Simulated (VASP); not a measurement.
Wanted: the native input for a VASP 6.6.1 run.

```yaml
Task: single point
Functional: PBE
Potentials_or_basis: VASP PAW PBE potentials, release 64 (C, F)
Cutoff: 520 eV
k_mesh: 1 × 1 × 1
Occupations: fermi-dirac, width 0.02 eV
Spin: no spin polarisation
Dipole_correction: no
Further_INCAR_settings: ALGO = Normal; EDIFF = 1e-06; NBANDS = 117
```

The structure of CF4 lies in POSCAR:

```
CF4
1.0
    8.4371370000      0.0000000000      0.0000000000
    0.0000000000      8.4371370000      0.0000000000
    0.0000000000      0.0000000000      8.4371370000
C F
6 24
Direct
    0.8690270171      0.3834950173      0.5887660708
    0.9900040737      0.0707585997      0.1252676115
    0.3567442368      0.4143467150      0.5363312223
    0.2787438440      0.6915616044      0.0675110526
    0.7074793262      0.8868411168      0.6214785892
    0.5420914701      0.2510093175      0.0160243931
    0.9296992570      0.4510890365      0.7273675893
    0.9976014375      0.3179396044      0.5162414691
    0.7474691948      0.2757807536      0.6169983965
    0.8120527141      0.5086678099      0.5056336053
    0.9598990748      0.2094667895      0.1926482882
    1.0487917880      0.0988249924     -0.0203623575
    1.1077691402     -0.0102641453      0.1941416857
    0.8563094329     -0.0178733615      0.1268913851
    0.4808029074      0.5186237938      0.5507199895
    0.3150239234      0.3716545079      0.6795788666
    0.2367153692      0.4659756029      0.4550951348
    0.4121777328      0.2930140876      0.4506267944
    0.2697953109      0.6228534632     -0.0731883339
    0.4123910753      0.6355117856      0.1326042234
    0.2879886862      0.8584428580      0.0359837703
    0.1632662833      0.6872236400      0.1730800389
    0.7669544776      0.9886291997      0.7284817113
    0.6897363407      0.7342419591      0.6798277662
    0.5627145796      0.9399634023      0.5785374826
    0.8046805451      0.8606948068      0.4963295013
    0.5979872082      0.2606215829      0.1633492499
    0.3875248203      0.2648291713      0.0252099735
    0.6002391570      0.3514343787     -0.0749306311
    0.5732157721      0.0963122917     -0.0139620822
```

The input as run:

INCAR

```
SYSTEM = CF4
ALGO = Normal
EDIFF = 1E-6
ENCUT = 520
GGA = PE
GGA_COMPAT = .FALSE.
ISIF = 2
ISMEAR = -1
LASPH = .TRUE.
LCHARG = .FALSE.
LREAL = .FALSE.
LWAVE = .FALSE.
NBANDS = 117
NELM = 120
PREC = Accurate
SIGMA = 0.02
```

KPOINTS

```
k-points
0
G
  1 1 1
  0 0 0
```

Potentials or basis: VASP PAW PBE potentials, release 64 (C, F).

Run with:

```bash
$ cat potpaw_PBE.64/C/POTCAR potpaw_PBE.64/F/POTCAR > POTCAR
$ mpirun -np 1 vasp_gam > vasp.out
```

It gave:

```yaml
Pressure: 1.1 GPa
Largest_force: 5.588 eV/Å
```

Caveat: the k points lie up to 0.74 Å⁻¹ apart.

Run time: 2.4 min on 1 thread of Intel(R) Xeon(R) Processor (Emerald Rapids) (shared host), peak memory 0.57 GiB.
